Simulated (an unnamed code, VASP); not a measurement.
**One calculation of Cr, two programs**

The input INCAR:

```
SYSTEM = Cr
PREC = Accurate
ENCUT = 500
EDIFF = 1E-6
ISMEAR = -1
SIGMA = 0.1
LREAL = .FALSE.
LASPH = .TRUE.
NELM = 120
ALGO = Normal
ISIF = 2
LWAVE = .FALSE.
LCHARG = .FALSE.
NBANDS = 12
GGA_COMPAT = .FALSE.
```

The input KPOINTS:

```
Automatic mesh
0
G
  13 13 13
  0 0 0
```

The input POSCAR:

```
Cr
1.0
   -1.3942485114      1.3942485114      1.3942485114
    1.3942485114     -1.3942485114      1.3942485114
    1.3942485114      1.3942485114     -1.3942485114
Cr
1
Direct
    0.0000000000      0.0000000000      0.0000000000
```

Input for the unnamed code:

```yaml
crystal:
  lattice:
    - [-1.3942485114, 1.3942485114, 1.3942485114]
    - [1.3942485114, -1.3942485114, 1.3942485114]
    - [1.3942485114, 1.3942485114, -1.3942485114]
  atoms:
    - { symbol: Cr, position: [0.0, 0.0, 0.0] }
hamiltonian:
  xc: lda
  pseudopotentials:
    kind: paw
    paw:
      Cr: "pseudopotentials/Cr.paw"
basis:
  ecutwfc: 420
  fft_grid_basis: typed
kpoints:
  mp_grid: { grid: [13, 13, 13], shift: [0, 0, 0] }
magnetization:
  spin_polarized: false
scf:
  occupations: { method: fermi_dirac, width: 0.1 }
  lower_state_search: "off"
output:
  stress: true
```

Alike in both runs: task single point; functional LDA; k mesh 13 × 13 × 13; occupations fermi-dirac, width 0.1 eV; no spin polarisation.

|  | VASP | unnamed code |
| --- | --- | --- |
| version | VASP 6.6.1 | unnamed code |
| potentials or method | VASP PAW LDA potentials, release 64 (Cr_pv), cutoff 500 eV | plane waves (420 eV) with PAW, scalar-relativistic |
| valence electrons in the cell | 12 | 14 |

```tsv
	VASP	unnamed code	unnamed code less VASP
pressure (GPa)	0.1	0.1	+0.01
```

LDA's correlation is that of Perdew and Zunger in VASP and of Perdew and Wang (1992) in the unnamed code. VASP's potentials hold 12 valence electrons a cell and the unnamed code's 14, so a difference there can come from the potentials and not from the codes.

Run times:

|  | unnamed code | VASP |
| --- | --- | --- |
| wall time | 0.59 s | not given |
| run on | 2 threads | 1 core |
| processor | Arm Neoverse V1 | Intel Xeon 8259CL |
| launch command | `dft run input.yaml --threads 2 --pin off --max-ram 5120MiB --backend cpu --events-out ev --progress --plain --runs-dir out` | `mpirun -np 1 vasp_std > vasp.out` |

Each run was timed once on a host shared with other jobs, which can slow it. A run may also have computed things that aren't shown. The unnamed code was a development build. These times show the scale of the cost.
